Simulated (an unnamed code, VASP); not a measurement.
**One calculation of Al5TlCl2, two programs**

```
CELL_PARAMETERS angstrom
6.07523 0.00000 0.00000
0.00000 6.07523 0.00000
0.00000 0.00000 6.56223
ATOMIC_POSITIONS crystal
Al 0.77515 0.77515 0.66446
Al 0.22485 0.22485 0.66446
Al 0.22485 0.77515 0.66446
Al 0.77515 0.22485 0.66446
Al 0.50000 0.50000 0.82284
Tl 0.50000 0.50000 0.26294
Cl 0.50000 0.00000 0.33339
Cl 0.00000 0.50000 0.33339
```

Alike in both runs: functional PBE; k mesh 4 × 4 × 4; occupations gaussian, width 0.1 eV; no spin polarisation.

The unnamed code relaxed the structure, and its values are those at the end. VASP's run is a single point on that final structure, the one shown.

|  | VASP | unnamed code |
| --- | --- | --- |
| version | VASP 6.6.1 | unnamed code |
| potentials or method | VASP PAW PBE potentials, release 64 (Al, Tl_d, Cl) | scalar-relativistic, plane waves, PAW |
| plane-wave cutoff (eV) | 520 | 420 |
| valence electrons in the cell | 42 | 42 |

VASP gave:

| Item | Value |
| --- | --- |
| gap on the k mesh at the Fermi level (eV) | none |
| pressure (GPa) | 0.1 |
| rms of the force components (eV/Å) | 0.006 |

Question: What did the unnamed code give for the same quantities?

Answer: gap on the k mesh at the Fermi level (eV): none; pressure (GPa): 0.1; rms of the force components (eV/Å): 0.007.

A gap of «none» marks a metal or a gap that the smearing closes. The functional is the same, so the differences come from potentials, cutoffs and numerics.

Neither program's run includes spin-orbit coupling.

Cost of the runs:

- unnamed code: 125 s of wall time on 1 thread of an AMD EPYC 9R14 (Zen 4), started by `dft run input.yaml --threads 1 --pin off --max-ram 2560MiB --backend cpu --events-out ev --progress --plain --runs-dir out`.

Each run was timed once on a host shared with other jobs, which can slow it. The unnamed code's time covers its whole relaxation, of 25 steps. The unnamed code was a development build. These times show the scale of the cost.
